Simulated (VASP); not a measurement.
Here is a VASP 6.6.1 calculation.

The input INCAR:

```
  PREC = Accurate
  ENCUT = 600
  EDIFF = 1E-6
  ISMEAR = -1
  SIGMA = 0.05
  LREAL = F
  LASPH = T
  NELM = 120
  ALGO = Normal
  ISIF = 2
  LWAVE = F
  LCHARG = F
  NBANDS = 19
  GGA_COMPAT = F
```

Contents of KPOINTS:

```
Automatic mesh
0
Gamma
  7 7 9
```

File POSCAR:

```
CaF2
1.0
    3.7989151453      0.0000000000      0.0000000000
    0.0000000000      3.7989151453      0.0000000000
    0.0000000000      0.0000000000      3.0626734829
Ca F
1 2
Direct
    0.0000000000      0.0000000000      0.5000000000
    0.5000000000      0.0000000000      0.0000000000
    0.0000000000      0.5000000000      0.0000000000
```

Potentials or basis: VASP PAW LDA potentials, release 64 (Ca_sv, F).

Run with:

```console
$ cat potpaw_LDA.64/Ca_sv/POTCAR potpaw_LDA.64/F/POTCAR > POTCAR
$ mpirun -np 1 vasp_std > vasp.out
```

Problem. Predict the pressure.

Solution. -10.1 GPa.

Problem. Predict the band gap on the k mesh.

Solution. 4.94 eV, indirect (least direct gap 5.46 eV).

Stress tensor (GPa, compression positive):
```
 -9.91   0.00   0.00
  0.00  -9.91   0.00
  0.00   0.00 -10.58
```

A k mesh can miss the band edges. As with any semilocal functional, this LDA gap is likely too small.

Time and hardware: the LDA single point behind this (3 atoms in its input) needed 19 s (wall time) on one MPI rank of AMD EPYC 9R45 (Zen 5). The host was shared, so the time is rough.
